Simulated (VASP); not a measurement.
# Cu (Fm-3m) in VASP: single point with PBE

Aim: the single point of Cu with PBE.

Everything below comes from runs of VASP 6.6.1. Logs are shortened: lines on timing, memory, paths and dates and some standing lists are left out, and cuts for length are marked.

## Step 1: The cell of the first run

The structure is cubic, space group Fm-3m (No. 225). Conventional cell: a = 3.630 Å, b = 3.630 Å, c = 3.630 Å, α = 90.00°, β = 90.00°, γ = 90.00°. Within 3.4 Å of Cu (site symmetry m-3m) lie 12 Cu at 2.57 Å.

## Step 2: Single point, PBE, collinear spin, zero start

INCAR

```
SYSTEM = Cu
PREC = Accurate
ENCUT = 600
EDIFF = 1E-6
ISMEAR = -1
SIGMA = 0.1
LREAL = .False.
LASPH = .True.
NELM = 200
ALGO = Normal
ISIF = 2
LWAVE = .False.
LCHARG = .False.
ISPIN = 2
MAGMOM = 0 0 0 0
LORBIT = 11
LMAXMIX = 4
GGA = PE
NBANDS = 34
GGA_COMPAT = .False.
```

KPOINTS

```
Automatic mesh
0
Gamma
  6 6 6
  0 0 0
```

POSCAR

```
Cu
1.0
    3.6300000000      0.0000000000      0.0000000000
    0.0000000000      3.6300000000      0.0000000000
    0.0000000000      0.0000000000      3.6300000000
Cu
4
Direct
    0.0000000000      0.0000000000      0.0000000000
    0.0000000000      0.5000000000      0.5000000000
    0.5000000000      0.0000000000      0.5000000000
    0.5000000000      0.5000000000      0.0000000000
```

Potentials or basis: VASP PAW PBE potentials, release 64 (Cu).

On the command line:

```sh
$ cat potpaw_PBE.64/Cu/POTCAR > POTCAR
$ mpirun -np 1 vasp_std > vasp.out
```

OUTCAR:

```text
SYSTEM = Cu
   PREC = Accurate
   ENCUT = 600
   EDIFF = 1E-6
   ISMEAR = -1
   LREAL = .False.
   LASPH = .True.
   NELM = 200
   ISIF = 2
   ISPIN = 2
   LORBIT = 11
   GGA = PE

 ion  position               nearest neighbor table
   1  0.000  0.000  0.000-   2 2.57   3 2.57   4 2.57   2 2.57   3 2.57   2 2.57   4 2.57   2 2.57
                             3 2.57   4 2.57   3 2.57   4 2.57
   2  0.000  0.500  0.500-   1 2.57   3 2.57   4 2.57   1 2.57   4 2.57   1 2.57   3 2.57   1 2.57
                             3 2.57   4 2.57   4 2.57   3 2.57
   3  0.500  0.000  0.500-   1 2.57   2 2.57   4 2.57   1 2.57   4 2.57   2 2.57   4 2.57   4 2.57
                             1 2.57   2 2.57   1 2.57   2 2.57
   4  0.500  0.500  0.000-   1 2.57   2 2.57   3 2.57   2 2.57   3 2.57   1 2.57   3 2.57   3 2.57
                             1 2.57   2 2.57   2 2.57   1 2.57

  LATTYP: Found a simple cubic cell.
 ALAT       =     3.6300000000

  Lattice vectors:

 A1 = (   3.6300000000,   0.0000000000,   0.0000000000)
 A2 = (   0.0000000000,   3.6300000000,   0.0000000000)
 A3 = (   0.0000000000,   0.0000000000,   3.6300000000)

Analysis of symmetry for initial positions (statically):
=====================================================================
 Subroutine PRICEL returns following result:

  LATTYP: Found a face centered cubic cell.
 ALAT       =     3.6300000000
[... 12 lines left out ...]
 Subroutine GETGRP returns: Found 48 space group operations
 (whereof 48 operations were pure point group operations)
 out of a pool of 48 trial point group operations.

The static configuration has the point symmetry O_h .

Analysis of symmetry for dynamics (positions and initial velocities):
=====================================================================
 Subroutine PRICEL returns following result:

  LATTYP: Found a face centered cubic cell.
 ALAT       =     3.6300000000
[... 12 lines left out ...]
 Subroutine GETGRP returns: Found 48 space group operations
 (whereof 48 operations were pure point group operations)
 out of a pool of 48 trial point group operations.

The dynamic configuration has the point symmetry O_h .

Analysis of structural, dynamic, and magnetic symmetry:
=====================================================================
 Subroutine PRICEL returns following result:

  LATTYP: Found a face centered cubic cell.
 ALAT       =     3.6300000000
[... 12 lines left out ...]
 Subroutine GETGRP returns: Found 48 space group operations
 (whereof 48 operations were pure point group operations)
 out of a pool of 48 trial point group operations.

The overall configuration has the point symmetry O_h .

 Subroutine INISYM returns: Found 48 space group operations
 (whereof 48 operations are pure point group operations),
 and found     4 'primitive' translations

----------------------------------------------------------------------------------------

[... 123 lines left out ...]
 number of electron      43.9999971 magnetization      -0.0000288

 number of electron      43.9999971 magnetization       0.0000066

 Free energy of the ion-electron system (eV)
  ---------------------------------------------------
  ext. energy  EPLUGINS =         0.00000000
  ---------------------------------------------------
  free energy    TOTEN  =       -14.92075775 eV

  energy without entropy =      -14.86824495  energy(sigma->0) =      -14.89450135

 E-fermi :   7.4384     XC(G=0): -12.6537

 val. band max:        7.3473820450   @ k =   0.3333   0.3333   0.0000
 cond. band min:       7.4863525018   @ k =   0.3333   0.3333   0.1667
 fundamental gap:      0.1389704568
 Fermi energy:         7.4383794531

 spin component 1

 k-point     1 :       0.0000    0.0000    0.0000
  band No.  band energies     occupation
      1      -1.8244      1.00000
      2       2.6265      1.00000
      3       2.6265      1.00000
      4       2.6265      1.00000
      5       3.0780      1.00000
      6       3.0780      1.00000
[... 729 lines left out ...]
     33      29.3107      0.00000
     34      29.3107      0.00000
 Fermi energy:         7.4383794531

 spin component 2

 k-point     1 :       0.0000    0.0000    0.0000
  band No.  band energies     occupation
      1      -1.8244      1.00000
      2       2.6265      1.00000
      3       2.6265      1.00000
      4       2.6265      1.00000
      5       3.0780      1.00000
      6       3.0780      1.00000
[... 729 lines left out ...]
     33      29.3107      0.00000
     34      29.3107      0.00000

------------------------ aborting loop because EDIFF is reached ----------------------------------------

  FORCE on cell =-STRESS in cart. coord.  units (eV):
  Direction    XX          YY          ZZ          XY          YZ          ZX
  --------------------------------------------------------------------------------------
  -------------------------------------------------------------------------------------
  Total        0.2750700      0.2750700      0.2750700      0.0000000      0.0000000      0.0000000
  in kB        9.2136965      9.2136965      9.2136965      0.0000000      0.0000000      0.0000000
  external PRESSURE =       9.2136965 kB  Pullay stress =       0.0000000 kB

 VOLUME and BASIS-vectors are now :
 -----------------------------------------------------------------------------
  energy-cutoff  :      600.00
  volume of cell :       47.83
      direct lattice vectors                 reciprocal lattice vectors
     3.630000000  0.000000000  0.000000000     0.275482094  0.000000000  0.000000000
     0.000000000  3.630000000  0.000000000     0.000000000  0.275482094  0.000000000
     0.000000000  0.000000000  3.630000000     0.000000000  0.000000000  0.275482094

 POSITION                                       TOTAL-FORCE (eV/Angst)
 -----------------------------------------------------------------------------------
      0.00000      0.00000      0.00000        -0.000000     -0.000000     -0.000000
      0.00000      1.81500      1.81500        -0.000000     -0.000000      0.000000
      1.81500      0.00000      1.81500         0.000000      0.000000     -0.000000
      1.81500      1.81500      0.00000         0.000000     -0.000000      0.000000
 -----------------------------------------------------------------------------------
    total drift:                                0.000000      0.000000     -0.000000

  FREE ENERGIE OF THE ION-ELECTRON SYSTEM (eV)
  ---------------------------------------------------
  free  energy   TOTEN  =       -14.9207577512 eV

  energy  without entropy=      -14.8682449527  energy(sigma->0) =      -14.89450135

 total charge

# of ion       s       p       d       tot
------------------------------------------
    1        0.444   0.372   9.172   9.989
    2        0.444   0.372   9.172   9.989
    3        0.444   0.372   9.172   9.989
    4        0.444   0.372   9.172   9.989
--------------------------------------------------
tot          1.778   1.489  36.688  39.955

 magnetization (x)

# of ion       s       p       d       tot
------------------------------------------
    1        0.000   0.000  -0.000   0.000
    2        0.000   0.000  -0.000   0.000
    3        0.000   0.000  -0.000   0.000
    4        0.000   0.000  -0.000   0.000
--------------------------------------------------
tot          0.000   0.000  -0.000   0.000
```

stdout:

```text
POSCAR found type information on POSCAR Cu
 POSCAR found :  1 types and       4 ions
 scaLAPACK will be used
 LDA part: xc-table for (Slater+PW92), standard interpolation
 POSCAR, INCAR and KPOINTS ok, starting setup
 FFT: planning ... GRIDC
 FFT: planning ... GRID_SOFT
 FFT: planning ... GRID
 WAVECAR not read
 entering main loop
```

Run time: 2.3 min. Hardware: 1 thread of Intel Xeon 8481C, shared host; peak memory 0.21 GiB.

What came out:

```yaml
Free_energy: -14.9208 eV
Pressure: 0.9 GPa
Band_gap_on_the_k_mesh: zero (filled and empty bands overlap)
Net_moment: 0.00 μB per cell
Valence_electrons_inside_the_program's_atomic_spheres: Cu 9.99
```

Levels at points of the mesh, in eV from the Fermi level:
Spin up:
```tsv
k point	band 19	band 20	band 21	band 22	band 23	band 24	band 25	band 26
(0.00, 0.00, 0.00)	-1.49	-1.49	-1.49	1.50	1.50	1.50	7.02	7.02
(0.50, 0.00, 0.00)	-1.92	-1.92	-1.49	-1.49	6.15	6.15	6.15	6.15
(0.50, 0.50, 0.00)	-2.19	-2.19	-0.32	-0.32	-0.32	-0.32	9.63	9.63
(0.50, 0.50, 0.50)	-1.63	-1.63	-0.97	-0.97	-0.97	-0.97	3.69	3.69
```
Spin down:
```
           k point  band 19  band 20  band 21  band 22  band 23  band 24  band 25  band 26
(0.00, 0.00, 0.00)    -1.49    -1.49    -1.49     1.50     1.50     1.50     7.02     7.02
(0.50, 0.00, 0.00)    -1.92    -1.92    -1.49    -1.49     6.15     6.15     6.15     6.15
(0.50, 0.50, 0.00)    -2.19    -2.19    -0.32    -0.32    -0.32    -0.32     9.63     9.63
(0.50, 0.50, 0.50)    -1.63    -1.63    -0.97    -0.97    -0.97    -0.97     3.69     3.69
```

The gap in the log of VASP goes by the Fermi energy; the results here count the filled bands.